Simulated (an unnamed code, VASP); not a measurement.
**ZrS2: VASP beside the unnamed code**

File POSCAR:

```
ZrS2
1.0
    3.5241091208      0.0000000000      0.0000000000
   -1.7620545604      3.0519680243      0.0000000000
    0.0000000000      0.0000000000     30.9315500032
Zr S
1 2
Direct
    0.3333333333      0.6666666667      0.2909650502
    0.6666666667      0.3333333333      0.3419173790
    0.6666666667      0.3333333333      0.2400127214
```

INCAR.step1

```
SYSTEM = ZrS2
  PREC = Accurate
  ENCUT = 400
  EDIFF = 1E-5
  ISMEAR = 0
  SIGMA = 0.01
  LREAL = .FALSE.
  LASPH = .TRUE.
  NELM = 120
  ALGO = Normal
  ISIF = 2
  LWAVE = .TRUE.
  LCHARG = .FALSE.
  LDIPOL = .TRUE.
  IDIPOL = 3
  DIPOL = 0.5 0.5 0.291
  GGA = PE
  NBANDS = 19
  GGA_COMPAT = .FALSE.
  NELMDL = -8
```

The input INCAR.step2:

```
SYSTEM = ZrS2
  PREC = Accurate
  ENCUT = 400
  EDIFF = 1E-6
  ISMEAR = 0
  SIGMA = 0.01
  LREAL = .FALSE.
  LASPH = .TRUE.
  NELM = 120
  ALGO = Normal
  ISIF = 2
  LWAVE = .FALSE.
  LCHARG = .FALSE.
  LDIPOL = .TRUE.
  IDIPOL = 3
  DIPOL = 0.5 0.5 0.291
  GGA = PE
  LHFCALC = .TRUE.
  HFSCREEN = 0.2079
  PRECFOCK = Normal
  ISTART = 1
  NBANDS = 19
  GGA_COMPAT = .FALSE.
```

Contents of KPOINTS:

```
Automatic mesh
0
G
  6 6 1
  0 0 0
```

Input for the unnamed code:

```yaml
crystal:
  lattice:
    - [3.5241091208, 0.0, 0.0]
    - [-1.7620545604, 3.0519680243, 0.0]
    - [0.0, 0.0, 30.9315500032]
  atoms:
    - { symbol: Zr, position: [0.3333333333, 0.6666666667, 0.2909650502] }
    - { symbol: S, position: [0.6666666667, 0.3333333333, 0.341917379] }
    - { symbol: S, position: [0.6666666667, 0.3333333333, 0.2400127214] }
  periodic: [true, true, false]
kpoints:
  mp_grid: { grid: [6, 6, 1] }
  band_path:
    path:
      - [0.0, 0.0, 0.0]
      - [0.5, 0.0, 0.0]
      - [0.3333333333, 0.3333333333, 0.0]
      - [0.2, 0.2, 0.0]
      - [-0.119792, 0.239583, 0.0]
      - [0.0, 0.375, 0.0]
    npoints: 1
hamiltonian:
  xc: hse06
scf:
  occupations: { method: fixed }
  n_extra_bands: 4
output:
  forces: true
  stress: true
  eigenvalues: true
```

Change from the starting cell: hydrostatic strain -1.5%.

Alike in both runs: task single point; functional HSE06; k mesh 6 × 6 × 1; no spin polarisation.

```csv
,VASP,unnamed code
version,VASP 6.6.1,unnamed code
potentials or method,"VASP PAW PBE potentials, release 64 (Zr_sv, S)","plane waves, PAW"
plane-wave cutoff (eV),400,420
occupations,"gaussian, width 0.01 eV",fixed
valence electrons in the cell,24,24
```

|  | VASP | unnamed code | unnamed code less VASP |
| --- | --- | --- | --- |
| gap on the k mesh at the Fermi level (eV) | 1.91 | 1.90 | -0.009 |
| rms of the force components (eV/Å) | 0.076 | 0.073 | -0.0036 |

Atom by atom the forces differ by 0.004 eV/Å (rms over components). The unnamed code's warnings: stress exchange threshold loose, stress scf threshold loose.

How long it took:

|  | VASP | unnamed code |
| --- | --- | --- |
| wall time | not given | 114 s |
| run on | 1 core | 4 threads |
| processor | Intel Xeon Platinum 8488C (Sapphire Rapids) | Arm Neoverse V1 |
| launch command | `mpirun -np 1 vasp_std > vasp.out` | `dft run input.yaml --threads 4 --pin off --max-ram 5529MiB --backend cpu --events-out ev --progress --plain --runs-dir out` |

Each run was timed once on a host shared with other jobs, which can slow it. A time includes anything else that the run computed. The unnamed code was a development build. These times show the scale of the cost.
